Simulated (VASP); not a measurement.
# Si6As (Pm-3m) in VASP: a series of runs, part 2 of 2

VASP 6.6.1.

### Step 3. Single point, PBE

This run uses another cell than the first one, of 51.02 Å³/atom.

INCAR

```
SYSTEM = Si6As
ALGO = Normal ; EDIFF = 1E-6
ENCUT = 500 ; GGA = PE
GGA_COMPAT = .False. ; ISIF = 2
ISMEAR = 0 ; LASPH = .True.
LCHARG = .True. ; LELF = .True.
LREAL = .False. ; LVHAR = .True.
LWAVE = .False. ; NBANDS = 24
NELM = 120 ; PREC = Accurate
SIGMA = 0.2
```

KPOINTS

```
k-points
0
Gamma
  4 4 4
  0 0 0
```

POSCAR

```
Si6As
1.0
    7.0948921074      0.0000000000      0.0000000000
    0.0000000000      7.0948921074      0.0000000000
    0.0000000000      0.0000000000      7.0948921074
Si As
6 1
Direct
    0.6551840427      0.0000000000      0.0000000000
    0.3448159573      0.0000000000      0.0000000000
    0.0000000000      0.6551840427      0.0000000000
    0.0000000000      0.3448159573      0.0000000000
    0.0000000000      0.0000000000      0.6551840427
    0.0000000000      0.0000000000      0.3448159573
    0.0000000000      0.0000000000      0.0000000000
```

Potentials or basis: VASP PAW PBE potentials, release 64 (Si, As).

Started as:

```console
> cat potpaw_PBE.64/Si/POTCAR potpaw_PBE.64/As/POTCAR > POTCAR
> mpirun -np 1 vasp_std > vasp.out
```

OUTCAR:

```text
SYSTEM = Si6As
   EDIFF = 1E-6
   ENCUT = 500
   GGA = PE
   ISIF = 2
   ISMEAR = 0
   LASPH = .True.
   LREAL = .False.
   NELM = 120
   PREC = Accurate

 ion  position               nearest neighbor table
   1  0.655  0.000  0.000-   2 2.20   7 2.45
   2  0.345  0.000  0.000-   1 2.20   7 2.45
   3  0.000  0.655  0.000-   4 2.20   7 2.45
   4  0.000  0.345  0.000-   3 2.20   7 2.45
   5  0.000  0.000  0.655-   6 2.20   7 2.45
   6  0.000  0.000  0.345-   5 2.20   7 2.45
   7  0.000  0.000  0.000-   1 2.45   2 2.45   3 2.45   4 2.45   5 2.45   6 2.45

  LATTYP: Found a simple cubic cell.
 ALAT       =     7.0948921074

  Lattice vectors:

 A1 = (   7.0948921074,   0.0000000000,   0.0000000000)
 A2 = (   0.0000000000,   7.0948921074,   0.0000000000)
 A3 = (   0.0000000000,   0.0000000000,   7.0948921074)

Analysis of symmetry for initial positions (statically):
=====================================================================
 Subroutine PRICEL returns:
 Original cell was already a primitive cell.

 Routine SETGRP: Setting up the symmetry group for a
 simple cubic supercell.

 Subroutine GETGRP returns: Found 48 space group operations
 (whereof 48 operations were pure point group operations)
 out of a pool of 48 trial point group operations.

The static configuration has the point symmetry O_h .

Analysis of symmetry for dynamics (positions and initial velocities):
=====================================================================
 Subroutine PRICEL returns:
 Original cell was already a primitive cell.

 Routine SETGRP: Setting up the symmetry group for a
 simple cubic supercell.

 Subroutine GETGRP returns: Found 48 space group operations
 (whereof 48 operations were pure point group operations)
[... 117 lines left out ...]
     AMIX_MAG =   1.60;   BMIX_MAG =  1.00
  volume/ion in A,a.u.               =      51.02       344.30
  Fermi-wavevector in a.u.,A,eV,Ry     =   0.708916  1.339658  6.837778  0.502562
  Thomas-Fermi vector in A             =   1.795359
   LORBIT       =      0    0 simple, 1 ext, 2 COOP (PROOUT), +10 PAW based schemes
   GGA     = PE    functional components
   LHFCALC =     F    Hartree Fock is set to
   AEXX    =    0.0000 exact exchange contribution
   IVDW    =     0    specifies the selected vdW correction
   LEPSILON=     F    determine dielectric tensor
   LRPA    =     F    only Hartree local field effects (RPA)
 non-spin polarized calculation
 Gauss-broadening in eV      SIGMA  =   0.20
  energy-cutoff  :      500.00
  volume of cell :      357.14
 maximum number of plane-waves:      9104
 NGX is ok and might be reduce to    54

 number of electron      28.9999997 magnetization

 Free energy of the ion-electron system (eV)
  ---------------------------------------------------
  ext. energy  EPLUGINS =         0.00000000
  ---------------------------------------------------
  free energy    TOTEN  =       -24.75600086 eV

  energy without entropy =      -24.55630124  energy(sigma->0) =      -24.65615105

 E-fermi :  -0.7745     XC(G=0):  -5.5390

 val. band max:       -0.7753354694   @ k =   0.2500   0.2500   0.0000
 cond. band min:      -0.7707811416   @ k =   0.5000   0.2500   0.2500
 fundamental gap:      0.0045543278
 Fermi energy:        -0.7745042052

 k-point     1 :       0.0000    0.0000    0.0000
  band No.  band energies     occupation
      1     -14.1190      2.00000
      2      -8.9613      2.00000
      3      -8.9613      2.00000
      4      -8.5801      2.00000
      5      -7.9631      2.00000
      6      -7.9631      2.00000
[... 259 lines left out ...]
     23       3.3880      0.00000
     24       4.0338      0.00000

------------------------ aborting loop because EDIFF is reached ----------------------------------------

  FORCE on cell =-STRESS in cart. coord.  units (eV):
  Direction    XX          YY          ZZ          XY          YZ          ZX
  --------------------------------------------------------------------------------------
  -------------------------------------------------------------------------------------
  Total       -0.4909066     -0.4909066     -0.4909066      0.0000000     -0.0000000      0.0000000
  in kB       -2.2022776     -2.2022776     -2.2022776      0.0000000     -0.0000000      0.0000000
  external PRESSURE =      -2.2022776 kB  Pullay stress =       0.0000000 kB

 VOLUME and BASIS-vectors are now :
 -----------------------------------------------------------------------------
  energy-cutoff  :      500.00
  volume of cell :      357.14
      direct lattice vectors                 reciprocal lattice vectors
     7.094892107  0.000000000  0.000000000     0.140946470  0.000000000  0.000000000
     0.000000000  7.094892107  0.000000000     0.000000000  0.140946470  0.000000000
     0.000000000  0.000000000  7.094892107     0.000000000  0.000000000  0.140946470

 POSITION                                       TOTAL-FORCE (eV/Angst)
 -----------------------------------------------------------------------------------
      4.64846      0.00000      0.00000        -0.037351      0.000000      0.000000
      2.44643      0.00000      0.00000         0.037351      0.000000      0.000000
      0.00000      4.64846      0.00000         0.000000     -0.037351      0.000000
      0.00000      2.44643      0.00000        -0.000000      0.037351     -0.000000
      0.00000      0.00000      4.64846         0.000000      0.000000     -0.037351
      0.00000      0.00000      2.44643         0.000000      0.000000      0.037351
      0.00000      0.00000      0.00000        -0.000000      0.000000      0.000000
 -----------------------------------------------------------------------------------
    total drift:                               -0.000000     -0.000000      0.000000

  FREE ENERGIE OF THE ION-ELECTRON SYSTEM (eV)
  ---------------------------------------------------
  free  energy   TOTEN  =       -24.7560008613 eV

  energy  without entropy=      -24.5563012406  energy(sigma->0) =      -24.65615105
```

stdout:

```text
POSCAR found type information on POSCAR SiAs
 POSCAR found :  2 types and       7 ions
 scaLAPACK will be used
 LDA part: xc-table for (Slater+PW92), standard interpolation
 POSCAR, INCAR and KPOINTS ok, starting setup
 FFT: planning ... GRIDC
 FFT: planning ... GRID_SOFT
 FFT: planning ... GRID
 WAVECAR not read
 entering main loop
```

It took 95 s on 1 thread of Intel Xeon 8481C, shared host; peak memory 0.39 GiB.

What came out:

* Free energy: -24.7560 eV
* Pressure: -0.2 GPa
* Largest force: 0.037 eV/Å
* Band gap on the k mesh: zero (an odd number of electrons rules out a gap without spin polarisation)

Forces on the atoms (eV/Å):
```
Si  -0.037  0.000  0.000
Si   0.037  0.000  0.000
Si   0.000 -0.037  0.000
Si   0.000  0.037  0.000
Si   0.000  0.000 -0.037
Si   0.000  0.000  0.037
As   0.000  0.000  0.000
```

Caveat: an odd number of electrons without spin polarisation forces a metal; a magnetic or distorted state may lie lower.

The gap in the log of VASP goes by the Fermi energy; the results here count the filled bands.